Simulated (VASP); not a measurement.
Wanted: the native input for a VASP 6.6.1 run.

| Item | Value |
| --- | --- |
| Task | single point |
| Functional | PBE |
| Potentials or basis | VASP PAW PBE potentials, release 64 (Sc_sv, Mo_sv) |
| Cutoff | 520 eV |
| k mesh | 8 × 8 × 8 |
| Occupations | gaussian, width 0.1 eV |
| Spin | collinear spin |
| Starting moments | [0.0, 0.0, 0.0, 0.0, 0.3, 0.0] μB |
| Dipole correction | no |
| Further INCAR settings | ALGO = Normal; EDIFF = 1e-06; NBANDS = 48 |

The structure of Sc5Mo lies in POSCAR:

```
Sc5Mo
1.0
    0.0000000000      4.7229248969      4.7229248969
    4.7229248969      0.0000000000      4.7229248969
    4.7229248969      4.7229248969      0.0000000000
Sc Mo
5 1
Direct
    0.6131723558      0.1604829327      0.6131723558
    0.6131723558      0.6131723558      0.6131723558
    0.1604829327      0.6131723558      0.6131723558
    0.6131723558      0.6131723558      0.1604829327
    0.2500000000      0.2500000000      0.2500000000
    0.7500000000      0.7500000000      0.7500000000
```

The cell was generated, and may not be a known phase.

The input as run:

INCAR

```
PREC = Accurate
ENCUT = 520
EDIFF = 1E-6
ISMEAR = 0
SIGMA = 0.1
LREAL = False
LASPH = True
NELM = 150
ALGO = Normal
ISIF = 2
LWAVE = False
LCHARG = False
ISPIN = 2
MAGMOM = 0 0 0 0 0.3 0
LORBIT = 11
LMAXMIX = 4
GGA = PE
NBANDS = 48
```

KPOINTS

```
regular mesh
0
Gamma
  8 8 8
```

Potentials or basis: VASP PAW PBE potentials, release 64 (Sc_sv, Mo_sv).

The run is started by

```console
$ cat potpaw_PBE.64/Sc_sv/POTCAR potpaw_PBE.64/Mo_sv/POTCAR > POTCAR
$ mpirun -np 1 vasp_std > vasp.out
```

Results of the run:

```yaml
Pressure: 0.4 GPa
Largest_force: 0.198 eV/Å
Net_moment: 0.06 μB per cell
Site_moments: Sc +0.00, +0.02 (each value once); Mo -0.00 μB
Valence_electrons_inside_the_program's_atomic_spheres: Sc 9.62, 9.07 (each value once); Mo 13.31
```

It took 19 min on 1 thread of AMD EPYC (Zen 3) (shared host), peak memory 0.67 GiB.
